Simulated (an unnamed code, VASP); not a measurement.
Two plane-wave programs on Bi

File INCAR:

```
SYSTEM = Bi
ALGO = Normal
EDIFF = 1E-6
ENCUT = 520
ISIF = 2
ISMEAR = -1
LASPH = .TRUE.
LCHARG = .TRUE.
LELF = .TRUE.
LREAL = .FALSE.
LVHAR = .TRUE.
LWAVE = .FALSE.
NBANDS = 14
NELM = 60
PREC = Accurate
SIGMA = 0.1
```

KPOINTS

```
k-points
0
G
  11 11 11
  0 0 0
```

Contents of POSCAR:

```
Bi
1.0
    3.2376285586      0.0000000000      0.0000000000
    0.0000000000      3.2376285586      0.0000000000
    0.0000000000      0.0000000000      3.2376285586
Bi
1
Direct
    0.0000000000      0.0000000000      0.0000000000
```

Input for the unnamed code:

```yaml
crystal:
  lattice:
    - [3.2376285586, 0.0, 0.0]
    - [0.0, 3.2376285586, 0.0]
    - [0.0, 0.0, 3.2376285586]
  atoms:
    - { symbol: Bi, position: [0.0, 0.0, 0.0] }
hamiltonian:
  xc: lda
  pseudopotentials:
    kind: paw
    paw:
      Bi: "pseudopotentials/Bi.paw"
basis:
  ecutwfc: 420
  fft_grid_basis: typed
kpoints:
  mp_grid: { grid: [11, 11, 11], shift: [0, 0, 0] }
magnetization:
  spin_polarized: false
scf:
  occupations: { method: fermi_dirac, width: 0.1 }
  lower_state_search: "off"
output:
  stress: true
  write_density: true
  write_potential: true
  elf: true
  volumetric_format: npy
```

Alike in both runs: task single point; functional LDA; k mesh 11 × 11 × 11; occupations fermi-dirac, width 0.1 eV; no spin polarisation.

|  | VASP | unnamed code |
| --- | --- | --- |
| version | VASP 6.6.1 | unnamed code |
| potentials or method | VASP PAW LDA potentials, release 64 (Bi_d), cutoff 520 eV | plane waves (420 eV) with PAW, scalar-relativistic |
| valence electrons in the cell | 15 | 15 |

|  | VASP | unnamed code | unnamed code less VASP |
| --- | --- | --- | --- |
| pressure (GPa) | -1.8 | -1.9 | -0.11 |

LDA's correlation is that of Perdew and Zunger in VASP and of Perdew and Wang (1992) in the unnamed code.

Spin-orbit coupling is off throughout.
